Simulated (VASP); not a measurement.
# Ga4P3N (P1) in VASP: single point with PBEsol

Aim: the single point of Ga4P3N with PBEsol.

Program: VASP 6.6.1. These are calculated values, not measurements. Logs are shortened: lines on timing, memory, paths and dates and some standing lists are left out, and cuts for length are marked.

## (1) The cell of the first run

The typed cell holds 64 atoms: a = 10.400 Å, b = 10.400 Å, c = 10.400 Å, α = 90.00°, β = 90.00°, γ = 90.00°.

## (2) Single point, PBEsol

The input, INCAR:

```
SYSTEM = Ga4P3N
PREC = Accurate
ENCUT = 520
EDIFF = 1E-7
ISMEAR = -1
SIGMA = 0.05
LREAL = Auto
LASPH = .TRUE.
NELM = 80
ALGO = Normal
ISIF = 2
LWAVE = .FALSE.
LCHARG = .TRUE.
GGA = PS
LELF = .TRUE.
LVHAR = .TRUE.
NBANDS = 326
ISYM = 0
NCORE = 4
```

The input, KPOINTS:

```
Automatic mesh
0
Gamma
  1 1 1
  0.25 0.25 0.25
```

The input, POSCAR:

```
Ga4P3N
1.0
   10.3996719121      0.0000000000      0.0000000000
    0.0000000000     10.3996719121      0.0000000000
    0.0000000000      0.0000000000     10.3996719121
Ga P N
32 24 8
Direct
    0.9803100000      0.9837830000      0.0207470000
    0.9799750000      0.0194970000      0.4867720000
    0.0265100000      0.5000750000      0.0001830000
    0.9980010000      0.5036970000      0.4967120000
    0.5134190000      0.9881590000      0.9879300000
    0.5221240000      0.9835100000      0.4809490000
    0.5019760000      0.5054010000      0.0039340000
    0.4972390000      0.4711460000      0.5025820000
    0.2349870000      0.2627100000      0.9894110000
    0.2659590000      0.2661490000      0.5125730000
    0.2359300000      0.7322790000      0.0145550000
    0.2526930000      0.7471500000      0.5021650000
    0.7501100000      0.2506840000      0.0003670000
    0.7495150000      0.2419360000      0.4746640000
    0.7529920000      0.7755910000      0.0070840000
    0.7369400000      0.7625020000      0.4818660000
    0.2540050000      0.0065340000      0.2478150000
    0.2478270000      0.9985900000      0.7489250000
    0.2294990000      0.5192650000      0.2338090000
    0.2571620000      0.4731210000      0.7489330000
    0.7637520000      0.9851650000      0.2604060000
    0.7353240000      0.9904270000      0.7664810000
    0.7326290000      0.4818270000      0.2686010000
    0.7527690000      0.5034630000      0.7474210000
    0.9807780000      0.2301080000      0.2671830000
    0.0152140000      0.2663620000      0.7686150000
    0.9932730000      0.7445130000      0.2159850000
    0.0004150000      0.7499210000      0.7452990000
    0.5119430000      0.2622910000      0.2632090000
    0.4856040000      0.2609060000      0.7292080000
    0.5186510000      0.7652860000      0.2673480000
    0.5171570000      0.7626990000      0.7704920000
    0.1152100000      0.1251200000      0.1251260000
    0.1238260000      0.1342720000      0.6239220000
    0.1305040000      0.6148070000      0.6294000000
    0.6310480000      0.1180030000      0.1327440000
    0.6248990000      0.1224830000      0.6187810000
    0.6320520000      0.6312720000      0.1327090000
    0.6199210000      0.6265940000      0.6192360000
    0.3697900000      0.3795930000      0.1275550000
    0.3797000000      0.8692780000      0.1252150000
    0.3871440000      0.8754880000      0.6253940000
    0.8782220000      0.3753310000      0.1318950000
    0.8754940000      0.3689210000      0.6209270000
    0.8652160000      0.8793950000      0.6216670000
    0.3843170000      0.1271420000      0.3816480000
    0.3749770000      0.1295090000      0.8719240000
    0.3792640000      0.6189220000      0.3723110000
    0.3715220000      0.6229950000      0.8743650000
    0.8776080000      0.1209530000      0.8794550000
    0.8695860000      0.6272880000      0.3646530000
    0.8787840000      0.6291070000      0.8833890000
    0.1244900000      0.3734740000      0.3714400000
    0.1155010000      0.8740110000      0.3666230000
    0.1197270000      0.8719540000      0.8847940000
    0.6200330000      0.3750210000      0.8691490000
    0.1180220000      0.6244180000      0.1179370000
    0.3756850000      0.3737290000      0.6238130000
    0.8697710000      0.8727310000      0.1303250000
    0.8636540000      0.1177880000      0.3703770000
    0.1319700000      0.3798890000      0.8764170000
    0.6248060000      0.3655830000      0.3804480000
    0.6370160000      0.8784030000      0.3689750000
    0.6318410000      0.8759570000      0.8839700000
```

Potentials or basis: VASP PAW PBE potentials, release 64 (Ga_d, P, N).

On the command line:

```
$ cat potpaw_PBE.64/Ga_d/POTCAR potpaw_PBE.64/P/POTCAR potpaw_PBE.64/N/POTCAR > POTCAR
$ mpirun -np 4 vasp_std > vasp.out
```

OUTCAR:

```text
SYSTEM = Ga4P3N
   PREC = Accurate
   ENCUT = 520
   EDIFF = 1E-7
   ISMEAR = -1
   LREAL = Auto
   LASPH = .TRUE.
   NELM = 80
   ISIF = 2
   GGA = PS
   ISYM = 0

 ion  position               nearest neighbor table
   1  0.980  0.984  0.021-  59 1.99  33 2.30  50 2.31  55 2.34
   2  0.980  0.019  0.487-  60 1.99  45 2.35  34 2.39  54 2.42
   3  0.027  0.500  0.000-  57 2.02  61 2.10  52 2.37  43 2.44
   4  0.998  0.504  0.497-  35 2.27  44 2.29  53 2.29  51 2.31
   5  0.513  0.988  0.988-  64 2.01  41 2.35  36 2.36  47 2.39
   6  0.522  0.984  0.481-  63 1.99  37 2.30  46 2.31  42 2.34
[... 56 lines left out ...]
  63  0.637  0.878  0.369-  16 1.98   6 1.99  31 2.00  21 2.06
  64  0.632  0.876  0.884-   5 2.01  22 2.02  32 2.05  15 2.08

IMPORTANT INFORMATION: All symmetrisations will be switched off!
NOSYMM: (Re-)initialisation of all symmetry stuff for point group C_1.

----------------------------------------------------------------------------------------

                                     Primitive cell

  volume of cell :    1124.7575

  direct lattice vectors                    reciprocal lattice vectors
    10.399671912  0.000000000  0.000000000     0.096156880  0.000000000  0.000000000
     0.000000000 10.399671912  0.000000000     0.000000000  0.096156880  0.000000000
     0.000000000  0.000000000 10.399671912     0.000000000  0.000000000  0.096156880

  length of vectors
    10.399671912 10.399671912 10.399671912     0.096156880  0.096156880  0.096156880

  position of ions in fractional coordinates (direct lattice)
     0.980310000  0.983783000  0.020747000
     0.979975000  0.019497000  0.486772000
     0.026510000  0.500075000  0.000183000
     0.998001000  0.503697000  0.496712000
     0.513419000  0.988159000  0.987930000
     0.522124000  0.983510000  0.480949000
[... 56 lines left out ...]
     0.637016000  0.878403000  0.368975000
     0.631841000  0.875957000  0.883970000

  ion indices of the primitive-cell ions
   primitive index   ion index
                 1           1
                 2           2
                 3           3
                 4           4
                 5           5
                 6           6
[... 56 lines left out ...]
                63          63
                64          64

----------------------------------------------------------------------------------------

 KPOINTS: Automatic mesh

Automatic generation of k-mesh.
 Grid dimensions read from file:
 generate k-points for:    1    1    1

 Generating k-lattice:

  Cartesian coordinates                     Fractional coordinates (reciprocal lattice)
     0.096156880  0.000000000  0.000000000     1.000000000  0.000000000  0.000000000
     0.000000000  0.096156880  0.000000000     0.000000000  1.000000000  0.000000000
     0.000000000  0.000000000  0.096156880     0.000000000  0.000000000  1.000000000

  Length of vectors
     0.096156880  0.096156880  0.096156880

  Shift w.r.t. Gamma in fractional coordinates (k-lattice)
     0.250000000  0.250000000  0.250000000

 Subroutine IBZKPT returns following result:
 ===========================================

 Found      4 irreducible k-points:

 Following reciprocal coordinates:
            Coordinates               Weight
  0.250000  0.250000  0.250000      2.000000
 -0.250000  0.250000  0.250000      2.000000
 -0.250000 -0.250000  0.250000      2.000000
  0.250000 -0.250000  0.250000      2.000000
   k-points           NKPTS =      4   k-points in BZ     NKDIM =      4   number of bands    NBANDS=    326
   number of dos      NEDOS =    301   number of ions     NIONS =     64
   total plane-waves  NPLWV = 512000
   dimension x,y,z NGX =    80 NGY =   80 NGZ =   80
   dimension x,y,z NGXF=   160 NGYF=  160 NGZF=  160
   ions per type =              32  24   8
   NGX,Y,Z   is equivalent  to a cutoff of  12.79, 12.79, 12.79 a.u.
   NGXF,Y,Z  is equivalent  to a cutoff of  25.58, 25.58, 25.58 a.u.
 SYSTEM =  Ga4P3N
   PREC   = accura    normal or accurate (medium, high low for compatibility)
   ISTART =      0    job   : 0-new  1-cont  2-samecut
   ICHARG =      2    charge: 1-file 2-atom 10-const
   ISPIN  =      1    spin polarized calculation?
   LNONCOLLINEAR =      F non collinear calculations
   LSORBIT =      F    spin-orbit coupling
   LASPH  =      T    aspherical Exc in radial PAW
   ENCUT  =  520.0 eV  38.22 Ry    6.18 a.u.  19.34 19.34 19.34*2*pi/ulx,y,z
   NELM   =     80;   NELMIN=  2; NELMDL= -5     # of ELM steps
   EDIFF  = 0.1E-06   stopping-criterion for ELM
   LREAL  =      T    real-space projection
   EDIFFG = 0.1E-05   stopping-criterion for IOM
   NSW    =      0    number of steps for IOM
   IBRION =     -1    ionic relax: 0-MD 1-quasi-New 2-CG
   NFREE  =      0    steps in history (QN), initial steepest desc. (CG)
   ISIF   =      2    stress and relaxation
   ISYM   =      0    0-nonsym 1-usesym 2-fastsym
   POTIM  = 0.5000    time-step for ionic-motion
   TEBEG  =    0.0;   TEEND  =   0.0 temperature during run
   PSTRESS=    0.0 pullay stress
   NELECT =     576.0000    total number of electrons
   NUPDOWN=      -1.0000    fix difference up-down
   EMIN   =  10.00;   EMAX   =-10.00  energy-range for DOS
   EFERMI =   0.00;   METHOD = LEGACY
   ISMEAR =    -1;   SIGMA  =   0.05  broadening in eV -4-tet -1-fermi 0-gaus
   EFERMI_NEDOS =   21; number of points for ismear=-14 and -15
   IALGO  =     38    algorithm
   IMIX   =      4    mixing-type and parameters
     AMIX     =   0.40;   BMIX     =  1.00
     AMIX_MAG =   1.60;   BMIX_MAG =  1.00
  volume/ion in A,a.u.               =      17.57       118.60
  Fermi-wavevector in a.u.,A,eV,Ry     =   1.309773  2.475112 23.340865  1.715505
  Thomas-Fermi vector in A             =   2.440349
   LORBIT       =      0    0 simple, 1 ext, 2 COOP (PROOUT), +10 PAW based schemes
   GGA     = PS    functional components
   LHFCALC =     F    Hartree Fock is set to
   AEXX    =    0.0000 exact exchange contribution
   IVDW    =     0    specifies the selected vdW correction
   LEPSILON=     F    determine dielectric tensor
   LRPA    =     F    only Hartree local field effects (RPA)
 non-spin polarized calculation
  energy-cutoff  :      520.00
  volume of cell :     1124.76
 maximum number of plane-waves:     30298
 NGX is ok and might be reduce to    80

 number of electron     575.9999990 magnetization

 Free energy of the ion-electron system (eV)
  ---------------------------------------------------
  ext. energy  EPLUGINS =         0.00000000
  ---------------------------------------------------
  free energy    TOTEN  =      -335.40542084 eV

  energy without entropy =     -335.40538184  energy(sigma->0) =     -335.40540134

 E-fermi :   5.5872     XC(G=0): -10.4905

 val. band max:        5.0437396871   @ k =   0.2500   0.2500   0.2500
 cond. band min:       6.1272768511   @ k =   0.2500   0.2500   0.2500
 fundamental gap:      1.0835371640
 Fermi energy:         5.5871773885

 k-point     1 :       0.2500    0.2500    0.2500
  band No.  band energies     occupation
      1     -10.8280      2.00000
      2     -10.8069      2.00000
      3     -10.7953      2.00000
      4     -10.7263      2.00000
      5     -10.7106      2.00000
      6     -10.6342      2.00000
[... 292 lines left out ...]
    299       7.6143      0.00000
    300       7.7169      0.00000

 k-point     2 :      -0.2500    0.2500    0.2500
  band No.  band energies     occupation
      1     -10.8271      2.00000
      2     -10.8086      2.00000
      3     -10.7945      2.00000
      4     -10.7264      2.00000
      5     -10.7106      2.00000
      6     -10.6339      2.00000
[... 292 lines left out ...]
    299       7.6029      0.00000
    300       7.6536      0.00000

 k-point     3 :      -0.2500   -0.2500    0.2500
  band No.  band energies     occupation
      1     -10.8279      2.00000
      2     -10.8072      2.00000
      3     -10.7951      2.00000
      4     -10.7264      2.00000
      5     -10.7105      2.00000
      6     -10.6343      2.00000
[... 292 lines left out ...]
    299       7.6555      0.00000
    300       7.7314      0.00000

 k-point     4 :       0.2500   -0.2500    0.2500
  band No.  band energies     occupation
      1     -10.8280      2.00000
      2     -10.8070      2.00000
      3     -10.7952      2.00000
      4     -10.7263      2.00000
      5     -10.7105      2.00000
      6     -10.6341      2.00000
[... 292 lines left out ...]
    299       7.6899      0.00000
    300       7.7431      0.00000
 [bands above 300 left out]

------------------------ aborting loop because EDIFF is reached ----------------------------------------

  FORCE on cell =-STRESS in cart. coord.  units (eV):
  Direction    XX          YY          ZZ          XY          YZ          ZX
  --------------------------------------------------------------------------------------
  -------------------------------------------------------------------------------------
  Total       -0.4293005     -0.7540152     -0.7524117      0.4682548     -0.3203000      0.9643484
  in kB       -0.6115233     -1.0740679     -1.0717839      0.6670123     -0.4562561      1.3736802
  external PRESSURE =      -0.9191250 kB  Pullay stress =       0.0000000 kB

 VOLUME and BASIS-vectors are now :
 -----------------------------------------------------------------------------
  energy-cutoff  :      520.00
  volume of cell :     1124.76
      direct lattice vectors                 reciprocal lattice vectors
    10.399671912  0.000000000  0.000000000     0.096156880  0.000000000  0.000000000
     0.000000000 10.399671912  0.000000000     0.000000000  0.096156880  0.000000000
     0.000000000  0.000000000 10.399671912     0.000000000  0.000000000  0.096156880

 POSITION                                       TOTAL-FORCE (eV/Angst)
 -----------------------------------------------------------------------------------
     10.19490     10.23102      0.21576        -0.033505      0.000580     -0.006377
     10.19142      0.20276      5.06227        -0.018127      0.002288      0.006751
      0.27570      5.20062      0.00190        -0.027610      0.006156     -0.024841
     10.37888      5.23828      5.16564        -0.022420     -0.023927     -0.012712
      5.33939     10.27653     10.27415         0.003274      0.006133      0.028923
      5.42992     10.22818      5.00171        -0.005033      0.005537     -0.014195
[... 56 lines left out ...]
      6.62476      9.13510      3.83722        -0.003555     -0.012898      0.011897
      6.57094      9.10967      9.19300        -0.014254      0.019480     -0.020895
 -----------------------------------------------------------------------------------
    total drift:                               -0.016736     -0.011584     -0.006528

  FREE ENERGIE OF THE ION-ELECTRON SYSTEM (eV)
  ---------------------------------------------------
  free  energy   TOTEN  =      -335.4054208421 eV

  energy  without entropy=     -335.4053818410  energy(sigma->0) =     -335.40540134
```

Wall time 17 min (4 MPI ranks of AMD EPYC 7R13 (Zen 3), shared host); peak memory 0.49 GiB.

What came out:

```yaml
Free_energy: -335.4054 eV
Pressure: -0.1 GPa
Largest_force: 0.066 eV/Å
Band_gap_on_the_k_mesh: 1.08 eV
```

Forces in eV/Å, atoms in the order of the input:
```
Ga  -0.034  0.001 -0.006
Ga  -0.018  0.002  0.007
Ga  -0.028  0.006 -0.025
Ga  -0.022 -0.024 -0.013
Ga   0.003  0.006  0.029
Ga  -0.005  0.006 -0.014
Ga   0.001  0.001 -0.007
Ga  -0.015  0.021  0.010
Ga   0.001 -0.013  0.011
Ga  -0.015 -0.016 -0.013
Ga   0.010 -0.016 -0.006
Ga  -0.003 -0.024  0.012
Ga   0.018 -0.004  0.000
Ga   0.012 -0.010  0.010
Ga   0.000 -0.005  0.003
Ga  -0.011  0.000  0.000
Ga   0.005  0.003 -0.015
Ga  -0.017 -0.008 -0.007
Ga   0.007 -0.003 -0.010
Ga   0.001  0.021 -0.018
Ga  -0.023 -0.002 -0.020
Ga   0.011 -0.003 -0.025
Ga  -0.012  0.015 -0.018
Ga   0.000 -0.012  0.021
Ga   0.003 -0.004 -0.005
Ga  -0.013 -0.008 -0.001
Ga   0.004  0.005  0.017
Ga  -0.002 -0.019  0.005
Ga  -0.003 -0.019 -0.003
Ga  -0.005  0.016  0.004
Ga   0.016 -0.004 -0.022
Ga  -0.009 -0.014  0.006
P   -0.002  0.021  0.040
P   -0.046  0.030 -0.025
P    0.016  0.035  0.008
P    0.009 -0.021  0.006
P    0.063 -0.005  0.016
P   -0.058 -0.013 -0.003
P   -0.003  0.003  0.024
P   -0.013  0.010 -0.006
P   -0.024 -0.014  0.051
P    0.006 -0.041 -0.001
P    0.004 -0.036 -0.029
P    0.028 -0.006 -0.017
P    0.006  0.038 -0.014
P   -0.037  0.001 -0.026
P    0.007 -0.002  0.009
P   -0.003  0.045 -0.027
P    0.033  0.003  0.008
P    0.008  0.003 -0.004
P    0.024  0.007  0.053
P   -0.026 -0.019 -0.020
P   -0.001 -0.028  0.041
P    0.038  0.016 -0.017
P    0.028  0.013 -0.016
P   -0.006  0.050  0.000
N    0.024  0.017  0.002
N    0.014 -0.018  0.009
N    0.016  0.005 -0.010
N    0.026  0.021  0.027
N    0.011 -0.027  0.005
N    0.018  0.014  0.020
N   -0.004 -0.013  0.012
N   -0.014  0.019 -0.021
```

Caveat: the PAW data sets were made with another functional, which shifts forces and pressure a little; a shifted mesh leaves out Γ, where band edges can lie. A k mesh can miss the band edges.
